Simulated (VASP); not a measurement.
# TeWSe in VASP: single point with PBEsol+D3(BJ)

Aim: the single point of TeWSe with PBEsol+D3(BJ).

Program: VASP 6.6.1. These are calculated values, not measurements. Logs are shortened: lines on timing, memory, paths and dates and some standing lists are left out, and cuts for length are marked.

### 1 The cell of the first run

The cell holds a slab with vacuum, 3 atoms: a = 3.444 Å, b = 3.444 Å, c = 25.300 Å, α = 90.00°, β = 90.00°, γ = 120.00°.

### 2 Single point, PBEsol+D3(BJ)

Input file INCAR:

```
PREC     = Accurate       # precision mode
ENCUT    = 400            # plane-wave cutoff, eV
EDIFF    = 1E-6           # SCF threshold, eV
ISMEAR   = 0              # smearing method
SIGMA    = 0.04           # smearing width, eV
LREAL    = False          # projectors in reciprocal space
LASPH    = True           # aspherical terms in the spheres
NELM     = 120            # most SCF steps
ALGO     = Normal         # electronic algorithm
ISIF     = 2              # what is computed and relaxed
LWAVE    = False          # write WAVECAR
LCHARG   = True           # write CHGCAR
LDIPOL   = True         
IDIPOL   = 3            
DIPOL    = 0.5 0.5 0.628
GGA      = PS             # functional
IVDW     = 12             # dispersion correction
LELF     = True           # ELF
LVHAR    = True         
LVACPOTAV= True         
NBANDS   = 20             # bands
GGA_COMPAT= False        
NELMDL   = -8
```

Input file KPOINTS:

```
Automatic mesh
0
Gamma
  12 12 1
```

Input file POSCAR:

```
TeWSe
1.0
    3.4439765233      0.0000000000      0.0000000000
   -1.7219882617      2.9825711592      0.0000000000
    0.0000000000      0.0000000000     25.3000000000
Se W Te
1 1 1
Direct
    0.3333333333      0.6666666667      0.5617198078
    0.6666666667      0.3333333333      0.6246787807
    0.3333333333      0.6666666667      0.6971484397
```

Potentials or basis: VASP PAW PBE potentials, release 64 (Se, W_sv, Te).

Started as:

```
cat potpaw_PBE.64/Se/POTCAR potpaw_PBE.64/W_sv/POTCAR potpaw_PBE.64/Te/POTCAR > POTCAR
mpirun -np 1 vasp_std > vasp.out
```

OUTCAR:

```text
PREC = Accurate
   ENCUT = 400
   EDIFF = 1E-6
   ISMEAR = 0
   LREAL = False
   LASPH = True
   NELM = 120
   ISIF = 2
   GGA = PS
   IVDW = 12
   NELMDL = -8
 IVDW          = 12

 ion  position               nearest neighbor table
   1  0.333  0.667  0.562-   2 2.55   2 2.55   2 2.55
   2  0.667  0.333  0.625-   1 2.55   1 2.55   1 2.55   3 2.70   3 2.70   3 2.70
   3  0.333  0.667  0.697-   2 2.70   2 2.70   2 2.70

  LATTYP: Found a hexagonal cell.
 ALAT       =     3.4439765233
 C/A-ratio  =     7.3461592519

  Lattice vectors:

 A1 = (   3.4439765233,   0.0000000000,   0.0000000000)
 A2 = (  -1.7219882617,   2.9825711592,   0.0000000000)
 A3 = (   0.0000000000,   0.0000000000,  25.3000000000)

Analysis of symmetry for initial positions (statically):
=====================================================================
 Subroutine PRICEL returns:
 Original cell was already a primitive cell.

 Routine SETGRP: Setting up the symmetry group for a
 hexagonal supercell.

 Subroutine GETGRP returns: Found  6 space group operations
 (whereof  6 operations were pure point group operations)
 out of a pool of 24 trial point group operations.

The static configuration has the point symmetry C_3v.

Analysis of symmetry for dynamics (positions and initial velocities):
=====================================================================
 Subroutine PRICEL returns:
 Original cell was already a primitive cell.

 Routine SETGRP: Setting up the symmetry group for a
 hexagonal supercell.

 Subroutine GETGRP returns: Found  6 space group operations
 (whereof  6 operations were pure point group operations)
 out of a pool of 24 trial point group operations.

The dynamic configuration has the point symmetry C_3v.

 Subroutine INISYM returns: Found  6 space group operations
 (whereof  6 operations are pure point group operations),
 and found     1 'primitive' translations

----------------------------------------------------------------------------------------

                                     Primitive cell

  volume of cell :     259.8792

  direct lattice vectors                    reciprocal lattice vectors
     3.443976523  0.000000000  0.000000000     0.290362026  0.167640594  0.000000000
    -1.721988262  2.982571159  0.000000000     0.000000000  0.335281187  0.000000000
     0.000000000  0.000000000 25.300000000     0.000000000  0.000000000  0.039525692

  length of vectors
[... 80 lines left out ...]
   EDIFFG = 0.1E-04   stopping-criterion for IOM
   NSW    =      0    number of steps for IOM
   IBRION =     -1    ionic relax: 0-MD 1-quasi-New 2-CG
   NFREE  =      0    steps in history (QN), initial steepest desc. (CG)
   ISIF   =      2    stress and relaxation
   ISYM   =      2    0-nonsym 1-usesym 2-fastsym
   POTIM  = 0.5000    time-step for ionic-motion
   TEBEG  =    0.0;   TEEND  =   0.0 temperature during run
   PSTRESS=    0.0 pullay stress
   NELECT =      26.0000    total number of electrons
   NUPDOWN=      -1.0000    fix difference up-down
   EMIN   =  10.00;   EMAX   =-10.00  energy-range for DOS
   EFERMI =   0.00;   METHOD = LEGACY
   ISMEAR =     0;   SIGMA  =   0.04  broadening in eV -4-tet -1-fermi 0-gaus
   EFERMI_NEDOS =   21; number of points for ismear=-14 and -15
   IALGO  =     38    algorithm
   IMIX   =      4    mixing-type and parameters
     AMIX     =   0.40;   BMIX     =  1.00
     AMIX_MAG =   1.60;   BMIX_MAG =  1.00
  volume/ion in A,a.u.               =      86.63       584.58
  Fermi-wavevector in a.u.,A,eV,Ry     =   0.759992  1.436176  7.858551  0.577587
  Thomas-Fermi vector in A             =   1.858910
   LORBIT       =      0    0 simple, 1 ext, 2 COOP (PROOUT), +10 PAW based schemes
   GGA     = PS    functional components
   LHFCALC =     F    Hartree Fock is set to
   AEXX    =    0.0000 exact exchange contribution
   IVDW    =    12    specifies the selected vdW correction
   LEPSILON=     F    determine dielectric tensor
   LRPA    =     F    only Hartree local field effects (RPA)
 non-spin polarized calculation
 Gauss-broadening in eV      SIGMA  =   0.04
  energy-cutoff  :      400.00
  volume of cell :      259.88
 maximum number of plane-waves:      4763
 NGX is ok and might be reduce to    24
   NGX = 11   NGY = 11   NGZ = 83

 dipolmoment           0.000000      0.000000      0.000006 electrons x Angstroem

 number of electron      25.9999995 magnetization

 dipolmoment           0.000000      0.000000     -0.036321 electrons x Angstroem

 Free energy of the ion-electron system (eV)
  ---------------------------------------------------
  ext. energy  EPLUGINS =         0.00000000
  ---------------------------------------------------
  free energy    TOTEN  =       -22.02279459 eV

  energy without entropy =      -22.02279459  energy(sigma->0) =      -22.02279459

 E-fermi :  -1.5963     XC(G=0):  -3.2357

 val. band max:       -1.9659346879   @ k =   0.3333   0.3333   0.0000
 cond. band min:      -0.7079339089   @ k =   0.3333   0.3333   0.0000
 fundamental gap:      1.2580007790
 Fermi energy:        -1.5962882190

 k-point     1 :       0.0000    0.0000    0.0000
  band No.  band energies     occupation
      1     -75.8419      2.00000
      2     -40.0606      2.00000
      3     -40.0000      2.00000
      4     -40.0000      2.00000
      5     -15.9940      2.00000
      6     -14.4104      2.00000
[... 426 lines left out ...]
     19       3.7982      0.00000
     20       6.2655      0.00000

------------------------ aborting loop because EDIFF is reached ----------------------------------------

 Edisp (eV)   -0.92935

 E8    (eV) :    -0.6599

  FORCE on cell =-STRESS in cart. coord.  units (eV):
  Direction    XX          YY          ZZ          XY          YZ          ZX
  --------------------------------------------------------------------------------------
  -------------------------------------------------------------------------------------
  Total      -2.18767    -2.18767     0.21542     0.00000    -0.00000     0.00000
  in kB     -13.48714   -13.48714     1.32809     0.00000    -0.00000     0.00000
  external pressure =       -8.55 kB  Pullay stress =        0.00 kB

 VOLUME and BASIS-vectors are now :
 -----------------------------------------------------------------------------
  energy-cutoff  :      400.00
  volume of cell :      259.88
      direct lattice vectors                 reciprocal lattice vectors
     3.443976523  0.000000000  0.000000000     0.290362026  0.167640594  0.000000000
    -1.721988262  2.982571159  0.000000000     0.000000000  0.335281187  0.000000000
     0.000000000  0.000000000 25.300000000     0.000000000  0.000000000  0.039525692

 POSITION                                       TOTAL-FORCE (eV/Angst)
 -----------------------------------------------------------------------------------
     -0.00000      1.98838     14.21151         0.000000      0.000000     -0.041385
      1.72199      0.99419     15.80437         0.000000     -0.000000     -0.053834
     -0.00000      1.98838     17.63786        -0.000000     -0.000000      0.095219
 -----------------------------------------------------------------------------------
    total drift:                               -0.000000     -0.000000     -0.000772

  FREE ENERGIE OF THE ION-ELECTRON SYSTEM (eV)
  ---------------------------------------------------
  free  energy   TOTEN  =       -22.9521474979 eV

  energy  without entropy=      -22.9521474979  energy(sigma->0) =      -22.95214750

 vacuum level on the upper side and lower side of the slab         2.791         3.431
```

stdout:

```text
POSCAR found type information on POSCAR SeW Te
 POSCAR found :  3 types and       3 ions
 scaLAPACK will be used
 -----------------------------------------------------------------------------
|                                                                             |
[... 23 lines left out ...]
|     field-free region was found. Please increase the size of  your cell     |
|     in the dimension of the dipole correction to obtain accurate            |
|     workfunction values.                                                    |
|                                                                             |
 -----------------------------------------------------------------------------
```

It took 1.7 min on 1 thread of Intel Xeon 8481C, shared host; peak memory 0.33 GiB.

What came out:

```
Free energy                : -22.9521 eV
Largest force              : 0.095 eV/Å
Band gap on the k mesh     : 1.26 eV
Dispersion energy per atom : -0.310 eV
```

Forces in eV/Å, atoms in the order of the input:
```
Se   0.000  0.000 -0.041
W    0.000  0.000 -0.054
Te   0.000  0.000  0.095
```

Levels at points of the mesh, in eV from the valence-band top:
| k point | band 10 | band 11 | band 12 | band 13 | band 14 | band 15 | band 16 | band 17 |
| --- | --- | --- | --- | --- | --- | --- | --- | --- |
| (0.00, 0.00, 0.00) | -2.05 | -0.95 | -0.95 | -0.06 | 2.88 | 2.88 | 3.66 | 3.66 |
| (0.50, 0.00, 0.00) | -2.80 | -1.80 | -0.85 | -0.67 | 2.04 | 2.32 | 3.18 | 4.12 |

Caveat: the PAW data sets were made with another functional, which shifts forces and pressure a little; spin-orbit coupling is left out, which moves the levels of the heavy elements.
